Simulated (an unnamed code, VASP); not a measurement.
# Two plane-wave programs on SiN

INCAR

```
PREC     = Accurate       # precision mode
ENCUT    = 600            # plane-wave cutoff, eV
EDIFF    = 1E-6           # SCF threshold, eV
ISMEAR   = 0              # smearing method
SIGMA    = 0.1            # smearing width, eV
LREAL    = F              # projectors in reciprocal space
LASPH    = T              # aspherical terms in the spheres
NELM     = 200            # most SCF steps
ALGO     = Normal         # electronic algorithm
ISIF     = 2              # what is computed and relaxed
LWAVE    = F              # write WAVECAR
LCHARG   = T              # write CHGCAR
ISPIN    = 2              # spin polarisation
MAGMOM   = 0 1            # initial moments
LORBIT   = 11             # projections on sites
GGA      = PE             # functional
LELF     = T              # ELF
LVHAR    = T            
NBANDS   = 16             # bands
GGA_COMPAT= F
```

KPOINTS

```
Automatic mesh
0
Gamma
  8 8 8
```

File POSCAR:

```
SiN
1.0
    0.0000000000      2.2334539985      2.2334539985
    2.2334539985      0.0000000000      2.2334539985
    2.2334539985      2.2334539985      0.0000000000
Si N
1 1
Direct
    0.0000000000      0.0000000000      0.0000000000
    0.5000000000      0.5000000000      0.5000000000
```

Input for the unnamed code:

```yaml
crystal:
  lattice:
    - [0.0, 2.2334539985, 2.2334539985]
    - [2.2334539985, 0.0, 2.2334539985]
    - [2.2334539985, 2.2334539985, 0.0]
  atoms:
    - { symbol: Si, position: [0.0, 0.0, 0.0] }
    - { symbol: "N", position: [0.5, 0.5, 0.5], spin: 1.0 }
basis:
  ecutwfc: 420
kpoints:
  mp_grid: { grid: [8, 8, 8] }
hamiltonian:
  xc: pbe
scf:
  occupations: { method: gaussian, width: 0.1 }
  lower_state_search: "off"
output:
  forces: true
  stress: true
  eigenvalues: true
  populations: true
magnetization:
  spin_polarized: true
```

Alike in both runs: task single point; functional PBE; k mesh 8 × 8 × 8; occupations gaussian, width 0.1 eV; collinear spin.

|  | VASP | unnamed code |
| --- | --- | --- |
| version | VASP 6.6.1 | unnamed code |
| potentials or method | VASP PAW PBE potentials, release 64 (Si, N) | scalar-relativistic, plane waves, PAW |
| plane-wave cutoff (eV) | 600 | 420 |
| valence electrons in the cell | 9 | 9 |

VASP gave:

- gap on the k mesh at the Fermi level (eV): none
- pressure (GPa): -20.6
- net moment per atom (μB): 0.00

Q: Which values does the unnamed code return?

A: gap on the k mesh at the Fermi level (eV): none; pressure (GPa): -20.4; net moment per atom (μB): 0.00.

A gap of «none» marks a metal or a gap that the smearing closes. The unnamed code's warnings: seeded moment not kept.

Time and hardware:

- unnamed code: 1.1 s of wall time on 1 thread of an Intel Xeon 6975P-C (Granite Rapids), started by `dft run input.yaml --threads 1 --pin off --max-ram 2560MiB --backend cpu --events-out ev --progress --plain --runs-dir out`.

Each run was timed once on a host shared with other jobs, which can slow it. A time includes anything else that the run computed. The unnamed code was a development build.
